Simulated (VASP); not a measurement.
## Sn5Ge: single point with r2SCAN

Sn5Ge:

```xyz
6
Lattice="4.5519 0.0000 0.0000 -2.2760 3.9421 0.0000 0.0000 0.0000 11.1084" Properties=species:S:1:pos:R:3 pbc="T T T"
Ge    0.0000    0.0000   -0.0099
Sn    2.2760    1.3140    7.4728
Sn    0.0000    2.6280    3.6444
Sn    2.2760    1.3140   10.3178
Sn    0.0000    2.6280    6.4749
Sn    0.0000    0.0000    2.6481
```

```yaml
Program: VASP 6.6.1
Task: single point
Functional: r2SCAN
Potentials_or_basis: VASP PAW PBE potentials, release 64 (Ge_d, Sn_d)
Cutoff: 520 eV
k_mesh: 6 × 6 × 2
Occupations: fermi-dirac, width 0.02 eV
Spin: no spin polarisation
Dipole_correction: no
Further_INCAR_settings: ALGO = Normal; EDIFF = 1e-06; NBANDS = 51
```

| Quantity | Value |
| --- | --- |
| Pressure | 0.0 GPa |
| Largest force | 0.003 eV/Å |
| Band gap on the k mesh | zero (bands 42 and 43 overlap by 0.34 eV) |

Forces on the atoms (eV/Å):
```
Ge   0.000  0.000 -0.003
Sn   0.000  0.000  0.002
Sn   0.000  0.000  0.001
Sn   0.000  0.000  0.002
Sn   0.000  0.000 -0.001
Sn   0.000  0.000 -0.001
```

Levels at points of the mesh, in eV from the Fermi level:
| k point | band 39 | band 40 | band 41 | band 42 | band 43 | band 44 | band 45 | band 46 |
| --- | --- | --- | --- | --- | --- | --- | --- | --- |
| (0.00, 0.00, 0.00) | -0.83 | -0.83 | -0.01 | 0.07 | 0.07 | 0.24 | 0.68 | 2.28 |
| (0.50, 0.00, 0.00) | -2.65 | -2.55 | -1.77 | -1.57 | 0.75 | 1.00 | 1.38 | 1.62 |
| (0.00, 0.00, 0.50) | -0.53 | -0.53 | -0.42 | -0.26 | -0.26 | 0.72 | 1.06 | 2.79 |
| (0.50, 0.00, 0.50) | -2.57 | -2.21 | -1.24 | -1.20 | 0.04 | 0.96 | 1.37 | 2.42 |

Run time: 15 min on 1 thread of Intel Xeon 8259CL (shared host), peak memory 0.42 GiB.

Caveat: semilocal functionals underestimate gaps, and a narrow one can read as zero; the PAW data sets were made with another functional, which shifts forces and pressure a little; spin-orbit coupling is left out, which moves the levels of the heavy elements.
